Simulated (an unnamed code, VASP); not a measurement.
# Two plane-wave programs on MgSn2N2

File INCAR:

```
SYSTEM = MgSn2N2
  ALGO = Normal
  EDIFF = 1E-6
  EDIFFG = -0.04
  ENCUT = 600
  GGA = PE
  IBRION = 2
  ISIF = 3
  ISMEAR = 0
  LASPH = .True.
  LCHARG = .False.
  LREAL = .False.
  LWAVE = .False.
  NELM = 100
  NSW = 90
  PREC = Accurate
  SIGMA = 0.1
```

File KPOINTS:

```
k-points
0
Gamma
  6 6 6
  0 0 0
```

Contents of POSCAR:

```
MgSn2N2
1.0
   -2.5307403800      2.5307403800      3.9280860900
    2.5307403800     -2.5307403800      3.9280860900
    2.5307403800      2.5307403800     -3.9280860900
Mg Sn N
1 2 2
Direct
    0.0000000000      0.0000000000      0.0000000000
    0.5000000000      0.0000000000      0.5000000000
    0.0000000000      0.5000000000      0.5000000000
    0.7500000000      0.2500000000      0.5000000000
    0.2500000000      0.7500000000      0.5000000000
```

Input for the unnamed code:

```yaml
crystal:
  lattice:
    - [-2.53074038, 2.53074038, 3.92808609]
    - [2.53074038, -2.53074038, 3.92808609]
    - [2.53074038, 2.53074038, -3.92808609]
  atoms:
    - { symbol: Mg, position: [0.0, 0.0, 0.0] }
    - { symbol: Sn, position: [0.5, 0.0, 0.5] }
    - { symbol: Sn, position: [0.0, 0.5, 0.5] }
    - { symbol: "N", position: [0.75, 0.25, 0.5] }
    - { symbol: "N", position: [0.25, 0.75, 0.5] }
basis:
  ecutwfc: 420
kpoints:
  mp_grid: { grid: [6, 6, 6] }
hamiltonian:
  xc: pbe
scf:
  occupations: { method: gaussian, width: 0.1 }
  lower_state_search: "off"
output:
  forces: true
  stress: true
  eigenvalues: true
relax:
  adjacent_minimum: "off"
  f_tol: 0.04
  max_steps: 70
  cell: { stress_tol: 0.4 }
```

Alike in both runs: task relaxation of cell and atoms; functional PBE; k mesh 6 × 6 × 6; occupations gaussian, width 0.1 eV; no spin polarisation.

```csv
,VASP,unnamed code
version,VASP 6.6.1,unnamed code
potentials or method,"VASP PAW PBE potentials, release 64 (Mg, Sn_d, N), cutoff 600 eV","scalar-relativistic, plane waves, PAW"
valence electrons in the cell,40,48
```

|  | VASP | unnamed code | unnamed code less VASP |
| --- | --- | --- | --- |
| gap on the k mesh at the Fermi level, each at its own relaxed structure (eV) | none | none | - |
| relaxed volume (Å³/atom) | 27.97 | 28.18 | +0.209 |
| relaxed length of the cell vector where the two differ most in proportion (Å) | 5.800 | 5.812 | +0.0116 |

A gap of «none» marks a metal or a gap that the smearing closes. VASP's potentials hold 40 valence electrons a cell and the unnamed code's 48, so a difference there can come from the potentials and not from the codes.

Noted on VASP's run: the volume moved by over 15 %.

Cost of the runs:

- unnamed code: 51 s of wall time on 1 thread of an Intel Xeon at 2.7 GHz, started by `dft run input.yaml --threads 1 --pin off --max-ram 2560MiB --backend cpu --events-out ev --progress --plain --runs-dir out`.

Each run was timed once on a host shared with other jobs, which can slow it. The unnamed code's time covers its whole relaxation, of 9 steps. The unnamed code was a development build.
